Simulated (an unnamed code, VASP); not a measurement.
**Ga in VASP and in the unnamed code**

Contents of INCAR:

```
ALGO = Fast
EDIFF = 1E-7
ENCUT = 520
GGA = PS
ISIF = 2
ISMEAR = 0
LASPH = T
LCHARG = F
LREAL = F
LWAVE = F
NBANDS = 20
NELM = 80
PREC = Accurate
SIGMA = 0.15
```

Contents of KPOINTS:

```
k-points
0
Gamma
  18 18 16
```

Contents of POSCAR:

```
Ga
1.0
    1.4500000000     -4.0650000000      0.0000000000
    1.4500000000      4.0650000000      0.0000000000
    0.0000000000      0.0000000000      3.1700000000
Ga
2
Direct
    0.7980344828      0.0640344828      0.2500000000
    0.1330000000      0.8670000000      0.7500000000
```

Input for the unnamed code:

```yaml
crystal:
  lattice:
    - [1.45, -4.065, 0.0]
    - [1.45, 4.065, 0.0]
    - [0.0, 0.0, 3.17]
  atoms:
    - { symbol: Ga, position: [0.7980344828, 0.0640344828, 0.25] }
    - { symbol: Ga, position: [0.133, 0.867, 0.75] }
basis:
  ecutwfc: 420
kpoints:
  mp_grid: { grid: [18, 18, 16] }
hamiltonian:
  xc: pbesol
scf:
  occupations: { method: gaussian, width: 0.15 }
output:
  forces: true
  stress: true
  eigenvalues: true
```

Alike in both runs: task single point; functional PBEsol; k mesh 18 × 18 × 16; occupations gaussian, width 0.15 eV; no spin polarisation.

|  | VASP | unnamed code |
| --- | --- | --- |
| version | VASP 6.6.1 | unnamed code |
| potentials or method | VASP PAW PBE potentials, release 64 (Ga_d) | scalar-relativistic, plane waves, PAW |
| plane-wave cutoff (eV) | 520 | 420 |
| valence electrons in the cell | 26 | 26 |

The unnamed code gave:

```
gap on the k mesh at the Fermi level (eV)                     : none
pressure (GPa)                                                : -1.8
traceless stress, the component that is largest in VASP (GPa) : -2.07
rms of the force components (eV/Å)                            : 0.077
```

Problem. What did VASP give for the same quantities?

Solution. gap on the k mesh at the Fermi level (eV): none; pressure (GPa): -1.7; traceless stress, the component that is largest in VASP (GPa): -2.07; rms of the force components (eV/Å): 0.077.

VASP's potentials were made for PBE, not for PBEsol. Atom by atom the forces differ by 0.000 eV/Å (rms over components). A gap of «none» marks a metal or a gap that the smearing closes.

Time and hardware:

|  | VASP | unnamed code |
| --- | --- | --- |
| wall time | not given | 59 s |
| run on | 1 core | 1 thread |
| processor | Intel Xeon 8259CL | Arm Neoverse V1 |
| launch command | `mpirun -np 1 vasp_std > vasp.out` | `dft run input.yaml --threads 1 --pin off --max-ram 2560MiB --backend cpu --events-out ev --progress --plain --runs-dir out` |

Each run was timed once on a host shared with other jobs, which can slow it. A time includes anything else that the run computed. The unnamed code was a development build.
